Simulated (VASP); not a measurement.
# AlCo3: single point with PBEsol

The system is AlCo3.

```
Al Co
1.0
     3.69035    0.00000    0.00000
     0.00000    3.69035    0.00000
     0.00000    0.00000    3.69035
Al Co
1 3
Cartesian
  0.0000 0.0000 0.0000
  1.8452 1.8452 0.0000
  1.8452 0.0000 1.8452
  0.0000 1.8452 1.8452
```

```yaml
Program: VASP 6.6.1
Task: single point
Functional: PBEsol
Potentials_or_basis: VASP PAW PBE potentials, release 64 (Al, Co)
Cutoff: 520 eV
k_mesh: 12 × 12 × 12
Occupations: gaussian, width 0.1 eV
Spin: collinear spin, ferromagnetic start
Starting_moments: "[0.0, 3.0, 3.0, 3.0] μB"
```

| Property | Result |
| --- | --- |
| Pressure | -20.7 GPa |
| Band gap on the k mesh | zero (filled and empty bands overlap) |
| Net moment | 3.98 μB per cell |
| Site moments | Al -0.04; Co +1.38 μB |
| Valence electrons inside the program's atomic spheres | Al 0.77; Co 8.13 |

Levels at points of the mesh, in eV from the Fermi level:
Spin up:
| k point | band 14 | band 15 | band 16 | band 17 | band 18 | band 19 | band 20 | band 21 |
| --- | --- | --- | --- | --- | --- | --- | --- | --- |
| (0.00, 0.00, 0.00) | -0.39 | -0.39 | -0.39 | 0.71 | 0.71 | 0.71 | 6.05 | 6.05 |
| (0.50, 0.00, 0.00) | -1.47 | -1.43 | -1.06 | -0.39 | 4.94 | 4.94 | 5.17 | 5.17 |
| (0.50, 0.50, 0.00) | -1.59 | -1.24 | -1.24 | -0.81 | 0.47 | 0.47 | 7.35 | 7.63 |
| (0.50, 0.50, 0.50) | -1.33 | -1.33 | -0.57 | -0.57 | -0.57 | -0.27 | 2.68 | 3.60 |
Spin down:
| k point | band 9 | band 10 | band 11 | band 12 | band 13 | band 14 | band 15 | band 16 | band 17 | band 18 |
| --- | --- | --- | --- | --- | --- | --- | --- | --- | --- | --- |
| (0.00, 0.00, 0.00) | -0.36 | -0.36 | 0.53 | 0.53 | 0.70 | 0.70 | 0.70 | 0.89 | 1.02 | 1.02 |
| (0.50, 0.00, 0.00) | -1.16 | -0.80 | -0.69 | -0.19 | -0.19 | -0.17 | 0.04 | 0.60 | 1.02 | 5.32 |
| (0.50, 0.50, 0.00) | -1.04 | -1.04 | -0.32 | -0.31 | -0.25 | -0.25 | 0.08 | 0.09 | 0.22 | 1.73 |
| (0.50, 0.50, 0.50) | -1.01 | -1.01 | -0.26 | -0.26 | -0.26 | -0.18 | -0.04 | -0.04 | 0.87 | 0.87 |

It took 3.3 min on 1 thread of Intel(R) Xeon(R) Platinum 8488C (Sapphire Rapids), on a shared host, peak memory 0.28 GiB.

Caveat: the cell stands under tension; the PAW data sets were made with another functional, which shifts forces and pressure a little.
